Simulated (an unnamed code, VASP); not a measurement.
# GaAs: VASP beside the unnamed code

File INCAR:

```
PREC = Accurate
ENCUT = 520
EDIFF = 1E-6
ISMEAR = -1
SIGMA = 0.02
LREAL = False
LASPH = True
NELM = 80
ALGO = Normal
ISIF = 2
LWAVE = False
LCHARG = False
LDIPOL = True
IDIPOL = 3
DIPOL = 0.5 0.5 0.500
GGA = PE
NBANDS = 46
```

Contents of KPOINTS:

```
regular mesh
0
Gamma
  8 5 1
```

Contents of POSCAR:

```
GaAs
1.0
    4.0620561041      0.0000000000      0.0000000000
    0.0000000000      5.7446148336      0.0000000000
    0.0000000000      0.0000000000     22.0931000000
Ga As
4 4
Direct
    0.0000000000      0.8750000000      0.3621043639
    0.5000000000      0.3750000000      0.4540347876
    0.0000000000      0.8750000000      0.5459652119
    0.5000000000      0.3750000000      0.6378956361
    0.5000000000      0.6250000000      0.3621043639
    0.0000000000      0.1250000000      0.4540347876
    0.5000000000      0.6250000000      0.5459652119
    0.0000000000      0.1250000000      0.6378956361
```

Input for the unnamed code:

```yaml
crystal:
  lattice:
    - [4.0620561041, 0.0, 0.0]
    - [0.0, 5.7446148336, 0.0]
    - [0.0, 0.0, 22.0931]
  atoms:
    - { symbol: Ga, position: [0.0, 0.875, 0.3621043639] }
    - { symbol: As, position: [0.5, 0.625, 0.3621043639] }
    - { symbol: Ga, position: [0.5, 0.375, 0.4540347876] }
    - { symbol: As, position: [0.0, 0.125, 0.4540347876] }
    - { symbol: Ga, position: [0.0, 0.875, 0.5459652119] }
    - { symbol: As, position: [0.5, 0.625, 0.5459652119] }
    - { symbol: Ga, position: [0.5, 0.375, 0.6378956361] }
    - { symbol: As, position: [0.0, 0.125, 0.6378956361] }
kpoints:
  mp_grid: { grid: [8, 5, 1] }
scf:
  occupations: { method: fermi_dirac, width: 0.02 }
hamiltonian:
  xc: pbe
  pseudopotentials: { kind: all_electron, lapw: { basis_error: 0.001 } }
output:
  forces: true
  stress: true
  eigenvalues: true
  populations: true
  dos: { projected: true, de: 0.2, e_range: [-14, 8] }
efield:
  axis: 3
  amplitude: 0
  dipole_correction: true
```

Alike in both runs: task single point; functional PBE; k mesh 8 × 5 × 1; occupations fermi-dirac, width 0.02 eV; no spin polarisation.

|  | VASP | unnamed code |
| --- | --- | --- |
| version | VASP 6.6.1 | unnamed code |
| potentials or method | VASP PAW PBE potentials, release 64 (Ga_d, As), cutoff 520 eV | all-electron LAPW, scalar-relativistic |

|  | VASP | unnamed code | unnamed code less VASP |
| --- | --- | --- | --- |
| rms of the force components (eV/Å) | 0.558 | 0.562 | +0.0042 |

The unnamed code ran all-electron here, and VASP with PAW potentials.

Run times:

|  | VASP | unnamed code |
| --- | --- | --- |
| wall time | not given | 259 s |
| run on | 1 core | 3 threads |
| processor | AMD EPYC 9R45 (Zen 5) | Arm Neoverse V2 |
| launch command | `mpirun -np 1 vasp_std > vasp.out` | `dft run input.yaml --threads 3 --pin off --max-ram 8192MiB --backend cpu --events-out ev --progress --plain --runs-dir out` |

Each run was timed once on a shared host, so it is rough. A time includes anything else that the run computed. The unnamed code was a development build. These times show the scale of the cost.
